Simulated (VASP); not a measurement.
Here is a VASP 6.6.1 calculation.

INCAR

```
SYSTEM = CaAlSiH
ALGO = Normal
EDIFF = 1E-6
ENCUT = 500
GGA = CA
GGA_COMPAT = .False.
ISIF = 2
ISMEAR = 0
LASPH = .True.
LCHARG = .False.
LREAL = .False.
LWAVE = .False.
NBANDS = 17
NELM = 120
PREC = Accurate
SIGMA = 0.03
```

Contents of KPOINTS:

```
k-points
0
Gamma
  9 9 8
  0 0 0
```

The input POSCAR:

```
CaAlSiH
1.0
    3.9873150643      0.0000000000      0.0000000000
   -1.9936575322      3.4531161385      0.0000000000
    0.0000000000      0.0000000000      4.3461384164
Ca Al Si H
1 1 1 1
Direct
    1.0000000000      0.0000000000      0.0254647984
    0.6666666667      0.3333333333      0.4715524532
    0.3333333333      0.6666666667      0.5326500601
    0.6666666667      0.3333333333      0.0670567545
```

Potentials or basis: VASP PAW LDA potentials, release 64 (Ca_sv, Al, Si, H).

Run with:

```bash
$ cat potpaw_LDA.64/Ca_sv/POTCAR potpaw_LDA.64/Al/POTCAR potpaw_LDA.64/Si/POTCAR potpaw_LDA.64/H/POTCAR > POTCAR
$ mpirun -np 1 vasp_std > vasp.out
```

(1) Predict the band gap on the k mesh.

(2) Estimate the pressure.

(3) Predict the largest force.

Answers

(1) 0.04 eV (least direct gap 0.87 eV).

(2) 7.1 GPa.

(3) 0.608 eV/Å.

Caveat: the cell differs from its parent crystal (atoms displaced along a vibrational mode, the cell strained); the stress differs along the axes, from 3 to 9 GPa.

Timing: the LDA single point behind this (4 atoms in its input) needed 95 s of wall time on one MPI rank of Intel Xeon 8481C. The host was shared with other jobs, which can slow a run.
